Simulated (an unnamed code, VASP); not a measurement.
ZnCd2Se2S: VASP beside the unnamed code

```
Zn Cd Se S
1.0
     4.02107    0.00000    0.00000
    -2.01053    3.48235    0.00000
     0.00000    0.00000   10.89893
Zn Cd Se S
1 2 2 1
Direct
  0.00000 0.00000 0.50000
  0.00000 0.00000 0.21543
  0.00000 0.00000 0.78457
  0.33333 0.66667 0.36201
  0.66667 0.33333 0.63799
  0.00000 0.00000 0.00000
```

Alike in both runs: task relaxation of cell and atoms; functional PBE; k mesh 12 × 12 × 4; occupations gaussian, width 0.1 eV; no spin polarisation.

|  | VASP | unnamed code |
| --- | --- | --- |
| version | VASP 6.6.1 | unnamed code |
| potentials or method | VASP PAW PBE potentials, release 64 (Zn, Cd, Se, S) | scalar-relativistic, plane waves, PAW |
| plane-wave cutoff (eV) | 600 | 420 |
| valence electrons in the cell | 54 | 90 |

The unnamed code gave:

- gap on the k mesh at the Fermi level, each at its own relaxed structure (eV): none
- relaxed volume (Å³/atom): 25.39
- relaxed length of the cell vector where the two differ most in proportion (Å): 10.939

Question: Estimate VASP's values.

Answer: gap on the k mesh at the Fermi level, each at its own relaxed structure (eV): none; relaxed volume (Å³/atom): 25.47; relaxed length of the cell vector where the two differ most in proportion (Å): 10.966.

A gap of «none» marks a metal or a gap that the smearing closes. VASP's potentials hold 54 valence electrons a cell and the unnamed code's 90, so a difference there can come from the potentials and not from the codes.

How long it took:

- unnamed code: 6.3 min of wall time on 1 thread of an AMD EPYC 7571, started by `dft run input.yaml --threads 1 --pin off --max-ram 2560MiB --backend cpu --events-out ev --progress --plain --runs-dir out`.

Each run was timed once on a shared host, so it is rough. The unnamed code's time covers its whole relaxation, of 5 steps. The unnamed code was a development build. These times show the scale of the cost.
